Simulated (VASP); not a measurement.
## NiO2: single point with PBEsol

Crystal: NiO2.

```
Ni O
1.0
     2.62034    0.00000    0.00000
    -1.31017    2.26928    0.00000
     0.00000    0.00000    5.50948
Ni O
1 2
Direct
  0.00000 0.00000 0.50000
  0.66667 0.33333 0.69121
  0.33333 0.66667 0.30879
```

This cell differs from its parent crystal: ratio of the length along z to the lengths across it x 1.2, volume and fractional coordinates fixed.

```json
{
 "Program": "VASP 6.6.1",
 "Task": "single point",
 "Functional": "PBEsol",
 "Potentials or basis": "VASP PAW PBE potentials, release 64 (Ni_sv_GW, O)",
 "Cutoff": "700 eV",
 "k mesh": "12 × 12 × 6",
 "Occupations": "gaussian, width 0.05 eV",
 "Spin": "no spin polarisation",
 "Dipole correction": "no",
 "Further INCAR settings": "ALGO = Normal; EDIFF = 1e-06; NBANDS = 22"
}
```

```
Pressure               : 10.5 GPa
Largest force          : 0.739 eV/Å
Band gap on the k mesh : 1.39 eV (least direct gap 1.46 eV)
```

Forces in eV/Å, atoms in the order of the input:
```
Ni   0.000  0.000  0.000
O    0.000  0.000 -0.739
O    0.000  0.000  0.739
```

Stress tensor (GPa, compression positive):
```
19.83  0.00  0.00
 0.00 19.83  0.00
 0.00  0.00 -8.22
```

Levels at points of the mesh, in eV from the valence-band top:
```
           k point  band 13  band 14  band 15  band 16  band 17  band 18
(0.00, 0.00, 0.00)    -0.55    -0.52    -0.52     2.56     2.56     8.07
(0.50, 0.00, 0.00)    -1.78    -1.32    -0.57     2.24     2.44    12.38
(0.00, 0.00, 0.50)    -0.53    -0.53    -0.34     2.56     2.56     9.91
(0.50, 0.00, 0.50)    -1.81    -1.32    -0.58     2.25     2.42    11.97
```

Wall time 53 s on 1 thread of Intel(R) Xeon(R) 6975P-C (Granite Rapids), with other jobs on the host, peak memory 0.27 GiB.

Caveat: the stress differs along the axes, from -8 to 20 GPa; the PAW data sets were made with another functional, which shifts forces and pressure a little; the run has no spin polarisation. Spin polarisation is off, so any magnetic state and its effect on volume and gap are missing.
